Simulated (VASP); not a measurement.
# Fe (Pm-3n) in VASP: single point with r2SCAN

Aim: the single point of Fe with r2SCAN.

Program: VASP 6.6.1. These are calculated values, not measurements. Logs are shortened: lines on timing, memory, paths and dates and some standing lists are left out, and cuts for length are marked.

## (1) The cell of the first run

It takes space group Pm-3n (No. 223, cubic). The conventional cell has a = 4.329 Å, b = 4.329 Å, c = 4.329 Å, α = 90.00°, β = 90.00°, γ = 90.00°. Within 3.2 Å of Fe (site symmetry m-3) lie 12 Fe at 2.42 Å. Fe (site symmetry -4m2) has 14 Fe at 2.16 to 2.65 Å within 2.9 Å.

## (2) Single point, r2SCAN

POSCAR reads:

```
Fe
1.0
    4.3288826926      0.0000000000      0.0000000000
    0.0000000000      4.3288826926      0.0000000000
    0.0000000000      0.0000000000      4.3288826926
Fe
8
Direct
    0.0000000000      1.0000000000      0.0000000000
    0.5000000000      0.5000000000      0.5000000000
    0.2500000000      1.0000000000      0.5000000000
    0.7500000000      0.0000000000      0.5000000000
    0.5000000000      0.2500000000      0.0000000000
    0.5000000000      0.7500000000      0.0000000000
    1.0000000000      0.5000000000      0.2500000000
    1.0000000000      0.5000000000      0.7500000000
```

INCAR.step1 reads:

```
SYSTEM = Fe
PREC     = Accurate       ! precision mode
ENCUT    = 520            ! plane-wave cutoff, eV
ISMEAR   = -1             ! smearing method
SIGMA    = 0.1            ! smearing width, eV
LREAL    = .False.        ! projectors in reciprocal space
LASPH    = .True.         ! aspherical terms in the spheres
NELM     = 60             ! most SCF steps
NBANDS   = 42             ! bands
GGA      = PE             ! functional
ALGO     = Normal         ! electronic algorithm
EDIFF    = 1E-4           ! SCF threshold, eV
LWAVE    = .True.         ! write WAVECAR
LCHARG   = .False.        ! write CHGCAR
```

INCAR.step2 reads:

```
SYSTEM = Fe
PREC     = Accurate       ! precision mode
ENCUT    = 520            ! plane-wave cutoff, eV
EDIFF    = 1E-6           ! SCF threshold, eV
ISMEAR   = -1             ! smearing method
SIGMA    = 0.1            ! smearing width, eV
LREAL    = .False.        ! projectors in reciprocal space
LASPH    = .True.         ! aspherical terms in the spheres
NELM     = 60             ! most SCF steps
ALGO     = Normal         ! electronic algorithm
ISIF     = 2              ! what is computed and relaxed
LWAVE    = .False.        ! write WAVECAR
LCHARG   = .False.        ! write CHGCAR
METAGGA  = R2SCAN         ! meta-GGA
LMIXTAU  = .True.       
NBANDS   = 42             ! bands
ISTART   = 1
```

KPOINTS reads:

```
Automatic mesh
0
Gamma
  6 6 6
  0 0 0
```

Potentials or basis: VASP PAW PBE potentials, release 64 (Fe).

Command:

```sh
cat potpaw_PBE.64/Fe/POTCAR > POTCAR
cp INCAR.step1 INCAR
mpirun -np 1 vasp_std > vasp.out
cp INCAR.step2 INCAR
mpirun -np 1 vasp_std > vasp.out
```

OUTCAR:

```text
SYSTEM = Fe
   PREC = Accurate
   ENCUT = 520
   EDIFF = 1E-6
   ISMEAR = -1
   LREAL = .False.
   LASPH = .True.
   NELM = 60
   ISIF = 2
   METAGGA = R2SCAN
   ISTART = 1

 ion  position               nearest neighbor table
   1  0.000  0.000  0.000-   3 2.42   4 2.42   5 2.42   6 2.42   7 2.42   8 2.42   3 2.42   4 2.42
                             7 2.42   8 2.42   5 2.42   6 2.42
   2  0.500  0.500  0.500-   3 2.42   4 2.42   5 2.42   6 2.42   7 2.42   8 2.42   5 2.42   6 2.42
                             3 2.42   4 2.42   7 2.42   8 2.42
   3  0.250  0.000  0.500-   4 2.16   4 2.16   1 2.42   1 2.42   2 2.42   2 2.42   8 2.65   5 2.65
                             5 2.65   6 2.65   6 2.65   7 2.65   8 2.65   7 2.65
   4  0.750  0.000  0.500-   3 2.16   3 2.16   1 2.42   1 2.42   2 2.42   2 2.42   8 2.65   5 2.65
                             5 2.65   6 2.65   6 2.65   7 2.65   8 2.65   7 2.65
   5  0.500  0.250  0.000-   6 2.16   6 2.16   1 2.42   2 2.42   2 2.42   1 2.42   8 2.65   4 2.65
                             3 2.65   4 2.65   3 2.65   7 2.65   7 2.65   8 2.65
   6  0.500  0.750  0.000-   5 2.16   5 2.16   1 2.42   2 2.42   2 2.42   1 2.42   8 2.65   4 2.65
                             3 2.65   4 2.65   3 2.65   7 2.65   7 2.65   8 2.65
   7  0.000  0.500  0.250-   8 2.16   8 2.16   1 2.42   2 2.42   1 2.42   2 2.42   3 2.65   4 2.65
                             5 2.65   3 2.65   4 2.65   6 2.65   5 2.65   6 2.65
   8  0.000  0.500  0.750-   7 2.16   7 2.16   1 2.42   2 2.42   1 2.42   2 2.42   3 2.65   4 2.65
                             5 2.65   3 2.65   4 2.65   6 2.65   5 2.65   6 2.65

  LATTYP: Found a simple cubic cell.
 ALAT       =     4.3288826926

  Lattice vectors:

 A1 = (   4.3288826926,   0.0000000000,   0.0000000000)
 A2 = (   0.0000000000,   4.3288826926,   0.0000000000)
 A3 = (   0.0000000000,   0.0000000000,   4.3288826926)

Analysis of symmetry for initial positions (statically):
=====================================================================
 Subroutine PRICEL returns:
 Original cell was already a primitive cell.

 Routine SETGRP: Setting up the symmetry group for a
 simple cubic supercell.

 Subroutine GETGRP returns: Found 48 space group operations
 (whereof 24 operations were pure point group operations)
 out of a pool of 48 trial point group operations.

The static configuration has the point symmetry T_h .
 The point group associated with its full space group is O_h .

Analysis of symmetry for dynamics (positions and initial velocities):
=====================================================================
 Subroutine PRICEL returns:
 Original cell was already a primitive cell.

 Routine SETGRP: Setting up the symmetry group for a
 simple cubic supercell.

 Subroutine GETGRP returns: Found 48 space group operations
 (whereof 24 operations were pure point group operations)
 out of a pool of 48 trial point group operations.

The dynamic configuration has the point symmetry T_h .
 The point group associated with its full space group is O_h .

 Subroutine INISYM returns: Found 48 space group operations
 (whereof 24 operations are pure point group operations),
 and found     1 'primitive' translations

----------------------------------------------------------------------------------------

                                     Primitive cell

  volume of cell :      81.1199

  direct lattice vectors                    reciprocal lattice vectors
     4.328882693  0.000000000  0.000000000     0.231006491  0.000000000  0.000000000
     0.000000000  4.328882693  0.000000000     0.000000000  0.231006491  0.000000000
     0.000000000  0.000000000  4.328882693     0.000000000  0.000000000  0.231006491

  length of vectors
     4.328882693  4.328882693  4.328882693     0.231006491  0.231006491  0.231006491

  position of ions in fractional coordinates (direct lattice)
     0.000000000  0.000000000  0.000000000
     0.500000000  0.500000000  0.500000000
     0.250000000  0.000000000  0.500000000
     0.750000000  0.000000000  0.500000000
     0.500000000  0.250000000  0.000000000
     0.500000000  0.750000000  0.000000000
     0.000000000  0.500000000  0.250000000
     0.000000000  0.500000000  0.750000000

  ion indices of the primitive-cell ions
   primitive index   ion index
                 1           1
                 2           2
                 3           3
                 4           4
                 5           5
                 6           6
                 7           7
                 8           8

----------------------------------------------------------------------------------------

 KPOINTS: Automatic mesh

Automatic generation of k-mesh.
 Grid dimensions read from file:
 generate k-points for:    6    6    6

 Generating k-lattice:

  Cartesian coordinates                     Fractional coordinates (reciprocal lattice)
     0.038501082  0.000000000  0.000000000     0.166666667  0.000000000  0.000000000
     0.000000000  0.038501082  0.000000000     0.000000000  0.166666667  0.000000000
     0.000000000  0.000000000  0.038501082     0.000000000  0.000000000  0.166666667

  Length of vectors
     0.038501082  0.038501082  0.038501082

  Shift w.r.t. Gamma in fractional coordinates (k-lattice)
     0.000000000  0.000000000  0.000000000

 Subroutine IBZKPT returns following result:
 ===========================================

 Found     20 irreducible k-points:

 Following reciprocal coordinates:
            Coordinates               Weight
  0.000000  0.000000  0.000000      1.000000
  0.166667  0.000000  0.000000      6.000000
  0.333333  0.000000  0.000000      6.000000
  0.500000  0.000000  0.000000      3.000000
  0.166667  0.166667  0.000000     12.000000
  0.333333  0.166667  0.000000     24.000000
[... 12 lines left out ...]
  0.500000  0.500000  0.333333      6.000000
  0.500000  0.500000  0.500000      1.000000
   k-points           NKPTS =     20   k-points in BZ     NKDIM =     20   number of bands    NBANDS=     42
   number of dos      NEDOS =    301   number of ions     NIONS =      8
   total plane-waves  NPLWV =  32768
   dimension x,y,z NGX =    32 NGY =   32 NGZ =   32
   dimension x,y,z NGXF=    64 NGYF=   64 NGZF=   64
   ions per type =               8
   NGX,Y,Z   is equivalent  to a cutoff of  12.29, 12.29, 12.29 a.u.
   NGXF,Y,Z  is equivalent  to a cutoff of  24.58, 24.58, 24.58 a.u.
 SYSTEM =  Fe
   PREC   = accura    normal or accurate (medium, high low for compatibility)
   ISTART =      1    job   : 0-new  1-cont  2-samecut
   ICHARG =      0    charge: 1-file 2-atom 10-const
   ISPIN  =      1    spin polarized calculation?
   LNONCOLLINEAR =      F non collinear calculations
   LSORBIT =      F    spin-orbit coupling
   LASPH  =      T    aspherical Exc in radial PAW
   ENCUT  =  520.0 eV  38.22 Ry    6.18 a.u.   8.05  8.05  8.05*2*pi/ulx,y,z
   NELM   =     60;   NELMIN=  2; NELMDL=  0     # of ELM steps
   EDIFF  = 0.1E-05   stopping-criterion for ELM
   LREAL  =      F    real-space projection
   EDIFFG = 0.1E-04   stopping-criterion for IOM
   NSW    =      0    number of steps for IOM
   IBRION =     -1    ionic relax: 0-MD 1-quasi-New 2-CG
   NFREE  =      0    steps in history (QN), initial steepest desc. (CG)
   ISIF   =      2    stress and relaxation
   ISYM   =      2    0-nonsym 1-usesym 2-fastsym
   POTIM  = 0.5000    time-step for ionic-motion
   TEBEG  =    0.0;   TEEND  =   0.0 temperature during run
   PSTRESS=    0.0 pullay stress
   NELECT =      64.0000    total number of electrons
   NUPDOWN=      -1.0000    fix difference up-down
   EMIN   =  10.00;   EMAX   =-10.00  energy-range for DOS
   EFERMI =   0.00;   METHOD = LEGACY
   ISMEAR =    -1;   SIGMA  =   0.10  broadening in eV -4-tet -1-fermi 0-gaus
   EFERMI_NEDOS =   21; number of points for ismear=-14 and -15
   IALGO  =     38    algorithm
   IMIX   =      4    mixing-type and parameters
     AMIX     =   0.40;   BMIX     =  1.00
     AMIX_MAG =   1.60;   BMIX_MAG =  1.00
  volume/ion in A,a.u.               =      10.14        68.43
  Fermi-wavevector in a.u.,A,eV,Ry     =   1.512722  2.858629 31.134574  2.288327
  Thomas-Fermi vector in A             =   2.622608
   LORBIT       =      0    0 simple, 1 ext, 2 COOP (PROOUT), +10 PAW based schemes
   METAGGA = R2SCAN    functional components
   LHFCALC =     F    Hartree Fock is set to
   AEXX    =    0.0000 exact exchange contribution
   IVDW    =     0    specifies the selected vdW correction
   LEPSILON=     F    determine dielectric tensor
   LRPA    =     F    only Hartree local field effects (RPA)
 non-spin polarized calculation
  energy-cutoff  :      520.00
  volume of cell :       81.12
 maximum number of plane-waves:      2272
   NGX = 17   NGY = 17   NGZ = 17

 number of electron      63.9999978 magnetization

 Free energy of the ion-electron system (eV)
  ---------------------------------------------------
  ext. energy  EPLUGINS =         0.00000000
  ---------------------------------------------------
  free energy    TOTEN  =      -107.89993563 eV

  energy without entropy =     -107.34425825  energy(sigma->0) =     -107.62209694

 E-fermi :   6.9700     XC(G=0): -15.0484

 val. band max:        6.9432812492   @ k =   0.3333   0.3333   0.3333
 cond. band min:       6.9874523262   @ k =   0.5000   0.5000   0.0000
 fundamental gap:      0.0441710771
 Fermi energy:         6.9699619570

 k-point     1 :       0.0000    0.0000    0.0000
  band No.  band energies     occupation
      1      -2.5936      2.00000
      2       1.6536      2.00000
      3       1.6536      2.00000
      4       2.5203      2.00000
      5       2.7209      2.00000
      6       2.7209      2.00000
[... 34 lines left out ...]
     41       7.9038      0.00018
     42       9.5273      0.00000
[... 814 lines left out ...]
      2       1.9409      2.00000
      3       1.9409      2.00000
      4       1.9409      2.00000
      5       1.9409      2.00000
      6       1.9409      2.00000
[... 34 lines left out ...]
     41       8.6212      0.00000
     42       8.6212      0.00000

------------------------ aborting loop because EDIFF is reached ----------------------------------------

  FORCE on cell =-STRESS in cart. coord.  units (eV):
  Direction    XX          YY          ZZ          XY          YZ          ZX
  --------------------------------------------------------------------------------------
  -------------------------------------------------------------------------------------
  Total        0.2162882      0.2162882      0.2162882      0.0000000      0.0000000     -0.0000000
  in kB        4.2718504      4.2718504      4.2718504      0.0000000      0.0000000     -0.0000000
  external PRESSURE =       4.2718504 kB  Pullay stress =       0.0000000 kB

 VOLUME and BASIS-vectors are now :
 -----------------------------------------------------------------------------
  energy-cutoff  :      520.00
  volume of cell :       81.12
      direct lattice vectors                 reciprocal lattice vectors
     4.328882693  0.000000000  0.000000000     0.231006491  0.000000000  0.000000000
     0.000000000  4.328882693  0.000000000     0.000000000  0.231006491  0.000000000
     0.000000000  0.000000000  4.328882693     0.000000000  0.000000000  0.231006491

 POSITION                                       TOTAL-FORCE (eV/Angst)
 -----------------------------------------------------------------------------------
      0.00000      0.00000      0.00000         0.000000      0.000000      0.000000
      2.16444      2.16444      2.16444         0.000000      0.000000      0.000000
      1.08222      0.00000      2.16444        -0.000000      0.000000      0.000000
      3.24666      0.00000      2.16444         0.000000     -0.000000     -0.000000
      2.16444      1.08222      0.00000        -0.000000     -0.000000     -0.000000
      2.16444      3.24666      0.00000         0.000000      0.000000      0.000000
      0.00000      2.16444      1.08222        -0.000000      0.000000     -0.000000
      0.00000      2.16444      3.24666         0.000000      0.000000      0.000000
 -----------------------------------------------------------------------------------
    total drift:                                0.000000     -0.000000      0.000000

  FREE ENERGIE OF THE ION-ELECTRON SYSTEM (eV)
  ---------------------------------------------------
  free  energy   TOTEN  =      -107.8999356312 eV

  energy  without entropy=     -107.3442582468  energy(sigma->0) =     -107.62209694
```

Run time: 92 s. Hardware: 1 thread of Intel Xeon 6975P-C (Granite Rapids), shared host; peak memory 0.2 GiB.

What came out:

```
Free energy            : -107.8999 eV
Pressure               : 0.4 GPa
Band gap on the k mesh : zero (band 32 reaches 7.37 eV, above the bottom of band 33 at 6.82 eV)
```

Caveat: the PAW data sets were made with another functional, which shifts forces and pressure a little; the run has no spin polarisation. Spin polarisation is off, so any magnetic state and its effect on volume and gap are missing.
